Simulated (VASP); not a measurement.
# NaCl (Fm-3m) in VASP: single point with PBE+D3(BJ)

Aim: the single point of NaCl with PBE+D3(BJ).

Everything below comes from runs of VASP 6.6.1. Logs are shortened: lines on timing, memory, paths and dates and some standing lists are left out, and cuts for length are marked.

## 1. The cell of the first run

It takes space group Fm-3m (No. 225, cubic). The conventional cell has a = 5.633 Å, b = 5.633 Å, c = 5.633 Å, α = 90.00°, β = 90.00°, γ = 90.00°. Within 3.7 Å of Na (site symmetry m-3m) lie 6 Cl at 2.82 Å. Within 3.7 Å of Cl (site symmetry m-3m) lie 6 Na at 2.82 Å.

## 2. Single point, PBE+D3(BJ) (22.34 Å³/atom)

Input file INCAR:

```
SYSTEM = NaCl
ALGO = Normal ; EDIFF = 1E-6
ENCUT = 500 ; GGA = PE
GGA_COMPAT = .FALSE. ; ISIF = 2
ISMEAR = 0 ; IVDW = 12
LASPH = .TRUE. ; LCHARG = .TRUE.
LELF = .TRUE. ; LREAL = .FALSE.
LVHAR = .TRUE. ; LWAVE = .FALSE.
NBANDS = 14 ; NELM = 120
PREC = Accurate ; SIGMA = 0.02
```

Input file KPOINTS:

```
k-points
0
G
  8 8 8
  0 0 0
```

Input file POSCAR:

```
NaCl
1.0
    0.0000000000      2.8163812425      2.8163812425
    2.8163812425      0.0000000000      2.8163812425
    2.8163812425      2.8163812425      0.0000000000
Na Cl
1 1
Direct
    0.0000000000      0.0000000000      0.0000000000
    0.5000000000      0.5000000000      0.5000000000
```

Potentials or basis: VASP PAW PBE potentials, release 64 (Na_pv, Cl).

On the command line:

```sh
> cat potpaw_PBE.64/Na_pv/POTCAR potpaw_PBE.64/Cl/POTCAR > POTCAR
> mpirun -np 1 vasp_std > vasp.out
```

OUTCAR:

```text
SYSTEM = NaCl
   EDIFF = 1E-6
   ENCUT = 500
   GGA = PE
   ISIF = 2
   ISMEAR = 0
   IVDW = 12
   LASPH = .TRUE.
   LREAL = .FALSE.
   NELM = 120
   PREC = Accurate
 IVDW          = 12

 ion  position               nearest neighbor table
   1  0.000  0.000  0.000-
   2  0.500  0.500  0.500-

  LATTYP: Found a face centered cubic cell.
 ALAT       =     5.6327624850

  Lattice vectors:

 A1 = (   0.0000000000,   2.8163812425,   2.8163812425)
 A2 = (   2.8163812425,   0.0000000000,   2.8163812425)
 A3 = (   2.8163812425,   2.8163812425,   0.0000000000)

Analysis of symmetry for initial positions (statically):
=====================================================================
 Subroutine PRICEL returns:
 Original cell was already a primitive cell.

 Routine SETGRP: Setting up the symmetry group for a
 face centered cubic supercell.

 Subroutine GETGRP returns: Found 48 space group operations
 (whereof 48 operations were pure point group operations)
 out of a pool of 48 trial point group operations.

The static configuration has the point symmetry O_h .

Analysis of symmetry for dynamics (positions and initial velocities):
=====================================================================
 Subroutine PRICEL returns:
 Original cell was already a primitive cell.

 Routine SETGRP: Setting up the symmetry group for a
 face centered cubic supercell.

 Subroutine GETGRP returns: Found 48 space group operations
 (whereof 48 operations were pure point group operations)
 out of a pool of 48 trial point group operations.

The dynamic configuration has the point symmetry O_h .

 Subroutine INISYM returns: Found 48 space group operations
 (whereof 48 operations are pure point group operations),
 and found     1 'primitive' translations

----------------------------------------------------------------------------------------

                                     Primitive cell

  volume of cell :      44.6791

  direct lattice vectors                    reciprocal lattice vectors
     0.000000000  2.816381242  2.816381242    -0.177532783  0.177532783  0.177532783
     2.816381242  0.000000000  2.816381242     0.177532783 -0.177532783  0.177532783
     2.816381242  2.816381242  0.000000000     0.177532783  0.177532783 -0.177532783

  length of vectors
     3.982964550  3.982964550  3.982964550     0.307495800  0.307495800  0.307495800

  position of ions in fractional coordinates (direct lattice)
     0.000000000  0.000000000  0.000000000
     0.500000000  0.500000000  0.500000000

  ion indices of the primitive-cell ions
   primitive index   ion index
                 1           1
                 2           2

----------------------------------------------------------------------------------------

 KPOINTS: k-points

Automatic generation of k-mesh.
 Grid dimensions read from file:
 generate k-points for:    8    8    8

 Generating k-lattice:

  Cartesian coordinates                     Fractional coordinates (reciprocal lattice)
    -0.022191598  0.022191598  0.022191598     0.125000000  0.000000000  0.000000000
     0.022191598 -0.022191598  0.022191598     0.000000000  0.125000000  0.000000000
     0.022191598  0.022191598 -0.022191598     0.000000000  0.000000000  0.125000000

  Length of vectors
     0.038436975  0.038436975  0.038436975

  Shift w.r.t. Gamma in fractional coordinates (k-lattice)
     0.000000000  0.000000000  0.000000000

 Subroutine IBZKPT returns following result:
 ===========================================

 Found     29 irreducible k-points:

 Following reciprocal coordinates:
            Coordinates               Weight
  0.000000  0.000000  0.000000      1.000000
  0.125000  0.000000  0.000000      8.000000
  0.250000  0.000000  0.000000      8.000000
  0.375000  0.000000  0.000000      8.000000
  0.500000  0.000000  0.000000      4.000000
  0.125000  0.125000  0.000000      6.000000
[... 16 lines left out ...]
  0.500000  0.250000  0.125000     48.000000
 -0.375000  0.250000  0.125000     24.000000
 [... further k-points ...]
   k-points           NKPTS =     29   k-points in BZ     NKDIM =     29   number of bands    NBANDS=     14
   number of dos      NEDOS =    301   number of ions     NIONS =      2
   total plane-waves  NPLWV =  27000
   dimension x,y,z NGX =    30 NGY =   30 NGZ =   30
   dimension x,y,z NGXF=    60 NGYF=   60 NGZF=   60
   ions per type =               1   1
   NGX,Y,Z   is equivalent  to a cutoff of  12.52, 12.52, 12.52 a.u.
   NGXF,Y,Z  is equivalent  to a cutoff of  25.04, 25.04, 25.04 a.u.
 SYSTEM =  NaCl
   PREC   = accura    normal or accurate (medium, high low for compatibility)
   ISTART =      0    job   : 0-new  1-cont  2-samecut
   ICHARG =      2    charge: 1-file 2-atom 10-const
   ISPIN  =      1    spin polarized calculation?
   LNONCOLLINEAR =      F non collinear calculations
   LSORBIT =      F    spin-orbit coupling
   LASPH  =      T    aspherical Exc in radial PAW
   ENCUT  =  500.0 eV  36.75 Ry    6.06 a.u.   7.26  7.26  7.26*2*pi/ulx,y,z
   NELM   =    120;   NELMIN=  2; NELMDL= -5     # of ELM steps
   EDIFF  = 0.1E-05   stopping-criterion for ELM
   LREAL  =      F    real-space projection
   EDIFFG = 0.1E-04   stopping-criterion for IOM
   NSW    =      0    number of steps for IOM
   IBRION =     -1    ionic relax: 0-MD 1-quasi-New 2-CG
   NFREE  =      0    steps in history (QN), initial steepest desc. (CG)
   ISIF   =      2    stress and relaxation
   ISYM   =      2    0-nonsym 1-usesym 2-fastsym
   POTIM  = 0.5000    time-step for ionic-motion
   TEBEG  =    0.0;   TEEND  =   0.0 temperature during run
   PSTRESS=    0.0 pullay stress
   NELECT =      14.0000    total number of electrons
   NUPDOWN=      -1.0000    fix difference up-down
   EMIN   =  10.00;   EMAX   =-10.00  energy-range for DOS
   EFERMI =   0.00;   METHOD = LEGACY
   ISMEAR =     0;   SIGMA  =   0.02  broadening in eV -4-tet -1-fermi 0-gaus
   EFERMI_NEDOS =   21; number of points for ismear=-14 and -15
   IALGO  =     38    algorithm
   IMIX   =      4    mixing-type and parameters
     AMIX     =   0.40;   BMIX     =  1.00
     AMIX_MAG =   1.60;   BMIX_MAG =  1.00
  volume/ion in A,a.u.               =      22.34       150.75
  Fermi-wavevector in a.u.,A,eV,Ry     =   1.111944  2.101269 16.822494  1.236418
  Thomas-Fermi vector in A             =   2.248512
   LORBIT       =      0    0 simple, 1 ext, 2 COOP (PROOUT), +10 PAW based schemes
   GGA     = PE    functional components
   LHFCALC =     F    Hartree Fock is set to
   AEXX    =    0.0000 exact exchange contribution
   IVDW    =    12    specifies the selected vdW correction
   LEPSILON=     F    determine dielectric tensor
   LRPA    =     F    only Hartree local field effects (RPA)
 non-spin polarized calculation
 Gauss-broadening in eV      SIGMA  =   0.02
  energy-cutoff  :      500.00
  volume of cell :       44.68
 maximum number of plane-waves:      1158
 NGX is ok and might be reduce to    30

 number of electron      13.9999998 magnetization

 Free energy of the ion-electron system (eV)
  ---------------------------------------------------
  ext. energy  EPLUGINS =         0.00000000
  ---------------------------------------------------
  free energy    TOTEN  =        -6.77360586 eV

  energy without entropy =       -6.77360586  energy(sigma->0) =       -6.77360586

 E-fermi :  -0.5838     XC(G=0):  -8.1829

 val. band max:       -0.7092906710   @ k =   0.0000   0.0000   0.0000
 cond. band min:       4.4123254796   @ k =   0.0000   0.0000   0.0000
 fundamental gap:      5.1216161506
 Fermi energy:        -0.5837966532

 k-point     1 :       0.0000    0.0000    0.0000
  band No.  band energies     occupation
      1     -21.5205      2.00000
      2     -21.5205      2.00000
      3     -21.5205      2.00000
      4     -13.3770      2.00000
      5      -0.7093      2.00000
      6      -0.7093      2.00000
      7      -0.7093      2.00000
      8       4.4123      0.00000
      9      10.4150      0.00000
     10      10.4150      0.00000
     11      10.4150      0.00000
     12      12.5807      0.00000
     13      12.5807      0.00000
     14      14.1937      0.00000

 k-point     2 :       0.1250    0.0000    0.0000
  band No.  band energies     occupation
      1     -21.5250      2.00000
      2     -21.5209      2.00000
      3     -21.5209      2.00000
      4     -13.3295      2.00000
      5      -1.0798      2.00000
      6      -0.7503      2.00000
      7      -0.7503      2.00000
      8       4.9096      0.00000
      9       9.8742      0.00000
     10      10.6079      0.00000
     11      10.6079      0.00000
     12      12.3198      0.00000
     13      12.3198      0.00000
     14      15.1102      0.00000

 k-point     3 :       0.2500    0.0000    0.0000
  band No.  band energies     occupation
      1     -21.5355      2.00000
      2     -21.5216      2.00000
      3     -21.5216      2.00000
      4     -13.2116      2.00000
      5      -1.8114      2.00000
      6      -0.8462      2.00000
      7      -0.8462      2.00000
      8       5.8865      0.00000
      9       9.3144      0.00000
     10      10.6971      0.00000
     11      10.6971      0.00000
     12      12.5372      0.00000
     13      12.5372      0.00000
     14      14.9383      0.00000
[... 324 lines left out ...]
 k-point    23 :       0.5000    0.2500    0.1250
  band No.  band energies     occupation
      1     -21.5422      2.00000
      2     -21.5283      2.00000
      3     -21.5241      2.00000
      4     -13.0429      2.00000
      5      -2.2516      2.00000
      6      -1.3974      2.00000
      7      -1.0698      2.00000
      8       7.4713      0.00000
      9       8.8720      0.00000
     10       9.2521      0.00000
     11      11.2212      0.00000
     12      13.0367      0.00000
     13      15.3988      0.00000
     14      15.8314      0.00000

 k-point    24 :      -0.3750    0.2500    0.1250
  band No.  band energies     occupation
      1     -21.5444      2.00000
      2     -21.5288      2.00000
      3     -21.5249      2.00000
      4     -13.0042      2.00000
      5      -2.3689      2.00000
      6      -1.4755      2.00000
      7      -1.1231      2.00000
      8       7.6308      0.00000
      9       8.8492      0.00000
     10       9.5681      0.00000
     11      11.0375      0.00000
     12      13.6614      0.00000
     13      14.9276      0.00000
     14      15.9521      0.00000

 [... further k-points ...]

------------------------ aborting loop because EDIFF is reached ----------------------------------------

 Edisp (eV)   -0.43071

 E8    (eV) :    -0.1802

  FORCE on cell =-STRESS in cart. coord.  units (eV):
  Direction    XX          YY          ZZ          XY          YZ          ZX
  --------------------------------------------------------------------------------------
  -------------------------------------------------------------------------------------
  Total      -0.22580    -0.22580    -0.22580     0.00000     0.00000     0.00000
  in kB      -8.09699    -8.09699    -8.09699     0.00000     0.00000     0.00000
  external pressure =       -8.10 kB  Pullay stress =        0.00 kB

 VOLUME and BASIS-vectors are now :
 -----------------------------------------------------------------------------
  energy-cutoff  :      500.00
  volume of cell :       44.68
      direct lattice vectors                 reciprocal lattice vectors
     0.000000000  2.816381242  2.816381242    -0.177532783  0.177532783  0.177532783
     2.816381242  0.000000000  2.816381242     0.177532783 -0.177532783  0.177532783
     2.816381242  2.816381242  0.000000000     0.177532783  0.177532783 -0.177532783

 POSITION                                       TOTAL-FORCE (eV/Angst)
 -----------------------------------------------------------------------------------
      0.00000      0.00000      0.00000         0.000000      0.000000      0.000000
      2.81638      2.81638      2.81638         0.000000      0.000000      0.000000
 -----------------------------------------------------------------------------------
    total drift:                               -0.000000      0.000000      0.000000

  FREE ENERGIE OF THE ION-ELECTRON SYSTEM (eV)
  ---------------------------------------------------
  free  energy   TOTEN  =        -7.2043118757 eV

  energy  without entropy=       -7.2043118757  energy(sigma->0) =       -7.20431188
```

Wall time 18 s (1 thread of Intel Xeon (Emerald Rapids), shared host); peak memory 0.17 GiB.

What came out:

| Property | Result |
| --- | --- |
| Free energy | -7.2043 eV |
| Pressure | -0.8 GPa |
| Band gap on the k mesh | 5.12 eV |
| Dispersion energy per atom | -0.215 eV |
